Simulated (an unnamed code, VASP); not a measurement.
# LiTaO3 in VASP and in the unnamed code

```
Li Ta O
1.0
     2.56948    1.48349    4.58829
    -2.56948    1.48349    4.58829
     0.00000   -2.96698    4.58829
Li Ta O
2 2 6
Direct
  0.73796 0.73796 0.73796
  0.23796 0.23796 0.23796
  0.00122 0.00122 0.00122
  0.50122 0.50122 0.50122
  0.26077 0.63170 0.87726
  0.63170 0.87726 0.26077
  0.87726 0.26077 0.63170
  0.37726 0.13170 0.76077
  0.76077 0.37726 0.13170
  0.13170 0.76077 0.37726
```

Change from the starting cell: polar distortion scaled by 0.40.

Alike in both runs: task single point; functional PBEsol; k mesh 6 × 6 × 6; no spin polarisation.

```csv
,VASP,unnamed code
version,VASP 6.6.1,unnamed code
potentials or method,"VASP PAW PBE potentials, release 64 (Li_sv, Ta_pv, O)","scalar-relativistic, plane waves, PAW"
plane-wave cutoff (eV),750,420
occupations,"gaussian, width 0.01 eV",fixed
valence electrons in the cell,64,68
```

|  | VASP | unnamed code | unnamed code less VASP |
| --- | --- | --- | --- |
| gap on the k mesh at the Fermi level (eV) | 3.36 | 3.41 | +0.051 |
| least direct gap on the mesh (eV) | 3.46 | 3.52 | +0.057 |
| pressure (GPa) | 1.8 | 1.0 | -0.85 |
| traceless stress, the component that is largest in VASP (GPa) | -1.52 | -1.46 | +0.060 |
| rms of the force components (eV/Å) | 0.054 | 0.056 | +0.0013 |

VASP's potentials were made for PBE, not for PBEsol, and the unnamed code warns of the same on its side. Atom by atom the forces differ by 0.022 eV/Å (rms over components). VASP's potentials hold 64 valence electrons a cell and the unnamed code's 68, so a difference there can come from the potentials and not from the codes.

Neither program's run includes spin-orbit coupling.

Cost of the runs:

|  | VASP | unnamed code |
| --- | --- | --- |
| wall time | not given | 2.6 s |
| run on | 1 core | 8 threads |
| processor | virtual AMD Turin | AMD EPYC 9R45 (Zen 5) |
| launch command | `mpirun -np 1 vasp_std > vasp.out` | `dft run input.yaml --threads 8 --pin off --max-ram 22528MiB --backend cpu --events-out ev --progress --plain --runs-dir out` |

Each run was timed once on a host shared with other jobs, which can slow it. A run may also have computed things that aren't shown. The unnamed code was a development build.
